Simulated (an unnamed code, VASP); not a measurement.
One calculation of Na3Be, two programs

INCAR

```
PREC = Accurate ; ENCUT = 600
EDIFF = 1E-7 ; ISMEAR = 0
SIGMA = 0.1 ; LREAL = F
LASPH = T ; NELM = 60
ALGO = Fast ; ISIF = 3
LWAVE = F ; LCHARG = F
GGA = PE ; IBRION = 2
NSW = 90 ; EDIFFG = -0.04
```

The input KPOINTS:

```
Automatic mesh
0
Gamma
  6 6 6
```

POSCAR

```
Na3Be
1.0
   -1.9862898000      1.9862898000      4.4369070858
    1.9862898000     -1.9862898000      4.4369070858
    1.9862898000      1.9862898000     -4.4369070858
Na Be
3 1
Direct
    0.5000000000      0.5000000000      0.0000000000
    0.2500000000      0.7500000000      0.5000000000
    0.7500000000      0.2500000000      0.5000000000
    0.0000000000      0.0000000000      0.0000000000
```

Input for the unnamed code:

```yaml
crystal:
  lattice:
    - [-1.9862898, 1.9862898, 4.4369070858]
    - [1.9862898, -1.9862898, 4.4369070858]
    - [1.9862898, 1.9862898, -4.4369070858]
  atoms:
    - { symbol: Na, position: [0.5, 0.5, 0.0] }
    - { symbol: Na, position: [0.25, 0.75, 0.5] }
    - { symbol: Na, position: [0.75, 0.25, 0.5] }
    - { symbol: Be, position: [0.0, 0.0, 0.0] }
basis:
  ecutwfc: 420
kpoints:
  mp_grid: { grid: [6, 6, 6] }
hamiltonian:
  xc: pbe
scf:
  occupations: { method: gaussian, width: 0.1 }
  lower_state_search: "off"
output:
  forces: true
  stress: true
  eigenvalues: true
relax:
  adjacent_minimum: "off"
  f_tol: 0.04
  max_steps: 70
  cell: { stress_tol: 0.4 }
```

Alike in both runs: task relaxation of cell and atoms; functional PBE; k mesh 6 × 6 × 6; occupations gaussian, width 0.1 eV; no spin polarisation.

|  | VASP | unnamed code |
| --- | --- | --- |
| version | VASP 6.6.1 | unnamed code |
| potentials or method | VASP PAW PBE potentials, release 64 (Na_pv, Be), cutoff 600 eV | scalar-relativistic, plane waves, PAW |
| valence electrons in the cell | 23 | 29 |

The unnamed code gave:

| Quantity | Value |
| --- | --- |
| gap on the k mesh at the Fermi level, each at its own relaxed structure (eV) | none |
| relaxed volume (Å³/atom) | 25.56 |
| relaxed cell length with the largest relative difference (Å) | 5.387 |

Task: Which values does VASP return?

Result: gap on the k mesh at the Fermi level, each at its own relaxed structure (eV): none; relaxed volume (Å³/atom): 25.71; relaxed cell length with the largest relative difference (Å): 5.334.

A gap of «none» marks a metal or a gap that the smearing closes. VASP's potentials hold 23 valence electrons a cell and the unnamed code's 29, so a difference there can come from the potentials and not from the codes.

The k mesh is coarse, so the values compare programs but aren't converged. Noted on VASP's run: the volume moved by over 15 %.

Cost of the runs:

|  | unnamed code | VASP |
| --- | --- | --- |
| wall time | 30 s | not given |
| run on | 1 thread | 1 core |
| processor | Arm Neoverse V2 | AMD EPYC 9R45 (Zen 5) |
| launch command | `dft run input.yaml --threads 1 --pin off --max-ram 2560MiB --backend cpu --events-out ev --progress --plain --runs-dir out` | `mpirun -np 1 vasp_std > vasp.out` |

Each time is that of a single run on a host shared with other jobs, which can slow it. The unnamed code's time covers its whole relaxation, of 11 steps. The unnamed code was a development build.
